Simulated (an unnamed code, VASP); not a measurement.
## TaBiO in VASP and in the unnamed code

INCAR

```
SYSTEM = TaBiO
ALGO     = Normal         ! electronic algorithm
EDIFF    = 1E-7           ! SCF threshold, eV
EDIFFG   = -0.04          ! ionic threshold
ENCUT    = 600            ! plane-wave cutoff, eV
GGA      = PE             ! functional
IBRION   = 2              ! ionic algorithm
ISIF     = 3              ! what is computed and relaxed
ISMEAR   = 0              ! smearing method
LASPH    = .TRUE.         ! aspherical terms in the spheres
LCHARG   = .FALSE.        ! write CHGCAR
LREAL    = .FALSE.        ! projectors in reciprocal space
LWAVE    = .FALSE.        ! write WAVECAR
NELM     = 60             ! most SCF steps
NSW      = 90             ! ionic steps
PREC     = Accurate       ! precision mode
SIGMA    = 0.1            ! smearing width, eV
```

File KPOINTS:

```
k-points
0
G
  6 6 2
  0 0 0
```

File POSCAR:

```
TaBiO
1.0
    3.3451209900      0.0000000000      0.0000000000
    0.0000000000      3.3451209900      0.0000000000
    0.0000000000      0.0000000000      8.5025876100
Ta Bi O
2 2 2
Direct
    0.0000000000      0.5000000000      0.6647710200
    0.5000000000      0.0000000000      0.3352289800
    0.5000000000      0.0000000000      0.9026290200
    0.0000000000      0.5000000000      0.0973709800
    0.0000000000      0.5000000000      0.3764100100
    0.5000000000      0.0000000000      0.6235899900
```

Input for the unnamed code:

```yaml
crystal:
  lattice:
    - [3.34512099, 0.0, 0.0]
    - [0.0, 3.34512099, 0.0]
    - [0.0, 0.0, 8.50258761]
  atoms:
    - { symbol: Ta, position: [0.0, 0.5, 0.66477102] }
    - { symbol: Ta, position: [0.5, 0.0, 0.33522898] }
    - { symbol: Bi, position: [0.5, 0.0, 0.90262902] }
    - { symbol: Bi, position: [0.0, 0.5, 0.09737098] }
    - { symbol: O, position: [0.0, 0.5, 0.37641001] }
    - { symbol: O, position: [0.5, 0.0, 0.62358999] }
basis:
  ecutwfc: 420
kpoints:
  mp_grid: { grid: [6, 6, 2] }
hamiltonian:
  xc: pbe
scf:
  occupations: { method: gaussian, width: 0.1 }
  lower_state_search: "off"
output:
  forces: true
  stress: true
  eigenvalues: true
relax:
  adjacent_minimum: "off"
  f_tol: 0.04
  max_steps: 70
  cell: { stress_tol: 0.4 }
```

Change from the starting cell: species swapped into the TaMoN type (P4/nmm, No. 129).

Alike in both runs: task relaxation of cell and atoms; functional PBE; k mesh 6 × 6 × 2; occupations gaussian, width 0.1 eV; no spin polarisation.

```csv
,VASP,unnamed code
version,VASP 6.6.1,unnamed code
potentials or method,"VASP PAW PBE potentials, release 64 (Ta_pv, Bi_d, O)","scalar-relativistic, plane waves, PAW"
plane-wave cutoff (eV),600,420
valence electrons in the cell,64,68
```

|  | VASP | unnamed code | unnamed code less VASP |
| --- | --- | --- | --- |
| gap on the k mesh at the Fermi level, each at its own relaxed structure (eV) | none | none | - |
| relaxed volume (Å³/atom) | 17.51 | 17.95 | +0.436 |
| relaxed length of the cell vector where the two differ most in proportion (Å) | 11.111 | 11.428 | +0.3176 |

A gap of «none» marks a metal or a gap that the smearing closes. VASP's potentials hold 64 valence electrons a cell and the unnamed code's 68, so a difference there can come from the potentials and not from the codes.

The k mesh is coarse, so the values compare programs but aren't converged. Neither program's run includes spin-orbit coupling.

Time and hardware:

- unnamed code: 99 s of wall time on 1 thread of an Arm Neoverse V1, started by `dft run input.yaml --threads 1 --pin off --max-ram 2560MiB --backend cpu --events-out ev --progress --plain --runs-dir out`.

Each run was timed once on a shared host, so it is rough. The unnamed code's time covers its whole relaxation, of 17 steps. The unnamed code was a development build. These times show the scale of the cost.
